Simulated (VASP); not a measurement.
Here is a VASP 6.6.1 calculation.

The input INCAR:

```
SYSTEM = LiCl
ALGO = Normal ; EDIFF = 1E-6
ENCUT = 750 ; GGA = PS
GGA_COMPAT = .False. ; ISIF = 2
ISMEAR = 0 ; LASPH = .True.
LCHARG = .False. ; LREAL = .False.
LWAVE = .False. ; NBANDS = 12
NELM = 120 ; PREC = Accurate
SIGMA = 0.01
```

The input KPOINTS:

```
k-points
0
Gamma
  8 8 8
  0 0 0
```

File POSCAR:

```
LiCl
1.0
    2.4807772438      2.4807772438      0.0000000000
   -2.4807772438      2.4807772438      0.0000000000
    0.0000000000      2.4807772438      2.5617822151
Li Cl
1 1
Direct
    0.0000000000      0.0000000000      0.0000000000
    0.5000000000      0.5000000000      0.0000000000
```

Potentials or basis: VASP PAW PBE potentials, release 64 (Li_sv, Cl).

Command:

```console
$ cat potpaw_PBE.64/Li_sv/POTCAR potpaw_PBE.64/Cl/POTCAR > POTCAR
$ mpirun -np 1 vasp_std > vasp.out
```

Question: Predict the pressure.

Answer: 1.1 GPa.

Question: Predict the band gap on the k mesh.

Answer: 6.47 eV.

Stress tensor (GPa, compression positive):
```
1.65 0.00 0.00
0.00 1.65 0.00
0.00 0.00 0.08
```

Caveat: the cell differs from its parent crystal (in-plane strain -0.02); the PAW data sets were made with another functional, which shifts forces and pressure a little. A k mesh can miss the band edges.

The PBEsol single point behind this (2 atoms in its input) needed 16 s of wall time on one MPI rank of Intel Xeon Platinum 8375C (Ice Lake). The host was shared with other jobs, which can slow a run.
